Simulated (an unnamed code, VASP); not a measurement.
ScAl3As4 in VASP and in the unnamed code

The input INCAR:

```
ALGO = Normal
EDIFF = 1E-6
EDIFFG = -0.08
ENCUT = 600
GGA = PE
IBRION = 2
ISIF = 3
ISMEAR = 0
LASPH = True
LCHARG = False
LREAL = Auto
LWAVE = False
NELM = 60
NSW = 36
PREC = Accurate
SIGMA = 0.2
```

Contents of KPOINTS:

```
k-points
0
Gamma
  2 3 3
```

The input POSCAR:

```
ScAl3As4
1.0
    7.5500000000      0.0000000000      0.0000000000
    0.0000000000      6.5400000000      0.0000000000
    0.0000000000      0.0000000000      6.2000000000
Sc Al As
2 6 8
Direct
    0.0000000000      0.8300000000      0.0000000000
    0.5000000000      0.1700000000      0.5000000000
    0.0000000000      0.1500000000      0.5000000000
    0.2500000000      0.6700000000      0.5000000000
    0.7500000000      0.6700000000      0.5000000000
    0.5000000000      0.8500000000      0.0000000000
    0.2500000000      0.3300000000      0.0000000000
    0.7500000000      0.3300000000      0.0000000000
    0.0000000000      0.8300000000      0.3900000000
    0.0000000000      0.1500000000      0.8800000000
    0.7550000000      0.6700000000      0.8700000000
    0.2450000000      0.6700000000      0.8700000000
    0.5000000000      0.1700000000      0.8900000000
    0.5000000000      0.8500000000      0.3800000000
    0.7450000000      0.3300000000      0.3700000000
    0.2550000000      0.3300000000      0.3700000000
```

Input for the unnamed code:

```yaml
crystal:
  lattice:
    - [7.55, 0.0, 0.0]
    - [0.0, 6.54, 0.0]
    - [0.0, 0.0, 6.2]
  atoms:
    - { symbol: Sc, position: [0.0, 0.83, 0.0] }
    - { symbol: Sc, position: [0.5, 0.17, 0.5] }
    - { symbol: Al, position: [0.0, 0.15, 0.5] }
    - { symbol: Al, position: [0.25, 0.67, 0.5] }
    - { symbol: Al, position: [0.75, 0.67, 0.5] }
    - { symbol: Al, position: [0.5, 0.85, 0.0] }
    - { symbol: Al, position: [0.25, 0.33, 0.0] }
    - { symbol: Al, position: [0.75, 0.33, 0.0] }
    - { symbol: As, position: [0.0, 0.83, 0.39] }
    - { symbol: As, position: [0.0, 0.15, 0.88] }
    - { symbol: As, position: [0.755, 0.67, 0.87] }
    - { symbol: As, position: [0.245, 0.67, 0.87] }
    - { symbol: As, position: [0.5, 0.17, 0.89] }
    - { symbol: As, position: [0.5, 0.85, 0.38] }
    - { symbol: As, position: [0.745, 0.33, 0.37] }
    - { symbol: As, position: [0.255, 0.33, 0.37] }
basis:
  ecutwfc: 420
kpoints:
  mp_grid: { grid: [2, 3, 3] }
hamiltonian:
  xc: pbe
scf:
  occupations: { method: gaussian, width: 0.2 }
  lower_state_search: "off"
output:
  forces: true
  stress: true
  eigenvalues: true
relax:
  adjacent_minimum: "off"
  f_tol: 0.08
  max_steps: 16
  cell: { stress_tol: 0.8 }
```

Alike in both runs: task relaxation of cell and atoms; functional PBE; k mesh 2 × 3 × 3; occupations gaussian, width 0.2 eV; no spin polarisation.

|  | VASP | unnamed code |
| --- | --- | --- |
| version | VASP 6.6.1 | unnamed code |
| potentials or method | VASP PAW PBE potentials, release 64 (Sc_sv, Al, As) | scalar-relativistic, plane waves, PAW |
| plane-wave cutoff (eV) | 600 | 420 |
| valence electrons in the cell | 80 | 160 |

The unnamed code gave:

```
gap on the k mesh at the Fermi level, each at its own relaxed structure (eV)  : 1.56
relaxed volume (Å³/atom)                                                      : 24.95
relaxed length of the cell vector where the two differ most in proportion (Å) : 7.188
```

**Question.** Which values does VASP return?

**Answer.** gap on the k mesh at the Fermi level, each at its own relaxed structure (eV): 1.57; relaxed volume (Å³/atom): 24.87; relaxed length of the cell vector where the two differ most in proportion (Å): 7.153.

VASP's potentials hold 80 valence electrons a cell and the unnamed code's 160, so a difference there can come from the potentials and not from the codes.

Noted on VASP's run: the volume moved by over 15 %.

Run times:

- unnamed code: 5.3 min of wall time on 1 thread of an Arm Neoverse N1, started by `dft run input.yaml --threads 1 --pin off --max-ram 2560MiB --backend cpu --events-out ev --progress --plain --runs-dir out`.

Each run was timed once on a shared host, so it is rough. The unnamed code's time covers its whole relaxation, of 5 steps. The unnamed code was a development build. These times show the scale of the cost.
